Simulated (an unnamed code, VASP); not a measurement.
## Two plane-wave programs on In

```xyz
1
Lattice="-1.6020 1.6282 2.4756 1.6282 -1.6020 2.4756 1.5261 1.5261 -2.4583" Properties=species:S:1:pos:R:3 pbc="T T T"
In    0.0000    0.0000    0.0000
```

Alike in both runs: task single point; functional LDA; k mesh 12 × 12 × 14; occupations fermi-dirac, width 0.6 eV; no spin polarisation.

```csv
,VASP,unnamed code
version,VASP 6.6.1,unnamed code
potentials or method,"VASP PAW LDA potentials, release 64 (In_d), cutoff 520 eV","plane waves (420 eV) with PAW, scalar-relativistic"
valence electrons in the cell,13,13
```

```tsv
	VASP	unnamed code	unnamed code less VASP
pressure (GPa)	1.4	1.3	-0.02
traceless stress, the component that is largest in VASP (GPa)	-0.16	-0.16	+0.007
```

LDA's correlation is that of Perdew and Zunger in VASP and of Perdew and Wang (1992) in the unnamed code.

Run times:

- unnamed code: 5 s of wall time on 2 threads of an Arm Neoverse V1, started by `dft run input.yaml --threads 2 --pin off --max-ram 5120MiB --backend cpu --events-out ev --progress --plain --runs-dir out`.

Each run was timed once on a host shared with other jobs, which can slow it. A time includes anything else that the run computed. The unnamed code was a development build. These times show the scale of the cost.
